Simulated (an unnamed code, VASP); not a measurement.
## Two plane-wave programs on Ge

```
Ge
1.0
     3.66892    2.11825    6.25699
    -3.66892    2.11825    6.25699
     0.00000   -4.23651    6.25699
Ge
12
Direct
  0.01019 0.65361 0.01019
  0.01019 0.01019 0.65361
  0.65361 0.01019 0.01019
  0.98981 0.34639 0.98981
  0.34639 0.98981 0.98981
  0.98981 0.98981 0.34639
  0.22118 0.63060 0.22118
  0.22118 0.22118 0.63060
  0.63060 0.22118 0.22118
  0.77882 0.36940 0.77882
  0.36940 0.77882 0.77882
  0.77882 0.77882 0.36940
```

Alike in both runs: task relaxation of cell and atoms; functional PBEsol; k mesh 3 × 3 × 3; occupations gaussian, width 0.1 eV; no spin polarisation.

```csv
,VASP,unnamed code
version,VASP 6.6.1,unnamed code
potentials or method,"VASP PAW PBE potentials, release 64 (Ge_d)","scalar-relativistic, plane waves, PAW"
plane-wave cutoff (eV),600,420
valence electrons in the cell,168,168
```

```tsv
	VASP	unnamed code	unnamed code less VASP
gap on the k mesh at the Fermi level, each at its own relaxed structure (eV)	none	none	-
relaxed volume (Å³/atom)	24.28	24.21	-0.067
relaxed length of the cell vector where the two differ most in proportion (Å)	7.829	7.802	-0.0262
```

VASP's potentials were made for PBE, not for PBEsol. A gap of «none» marks a metal or a gap that the smearing closes.
